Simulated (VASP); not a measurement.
Runs of VASP 6.6.1 on ThSi3. The structure is that of space group Pm-3m (No. 221), or close to it. The cells are those of the table. 

| cell | gap on the mesh (eV) | pressure (GPa) |
| --- | --- | --- |
| a = 4.283 Å, 4 atoms | none | -5.1 |
| a = 4.432 Å, 4 atoms | none | (a) |
| a = 4.210 Å, 4 atoms | none | -0.1 |
| a = 4.357 Å, 4 atoms | none | -8.9 |

Alike in all rows: task single point; level PBEsol; potentials or basis VASP PAW PBE potentials, release 64 (Th, Si); no spin polarisation; k mesh 8 × 8 × 8; cutoff (eV) 520; smearing gaussian 0.05 eV.

Task: Estimate the missing entries.

Result: (a) -12.0.

Caveats: the PAW data sets were made with another functional, which shifts forces and pressure a little; spin-orbit coupling is left out, which moves the levels of the heavy elements; the cell stands under tension (at least some runs).

A k mesh can miss the band edges, and the runs leave out spin-orbit coupling on Th.

A gap of «none» marks levels without a gap at the run's occupations.

Cost: 4 timed runs behind this (PBEsol single point; inputs of 4 atoms) needed 36 to 64 s of wall time each, on one MPI rank of Intel Xeon Platinum 8375C (Ice Lake). Launch command: `mpirun -np 1 vasp_std > vasp.out`. The hosts were shared with other jobs.
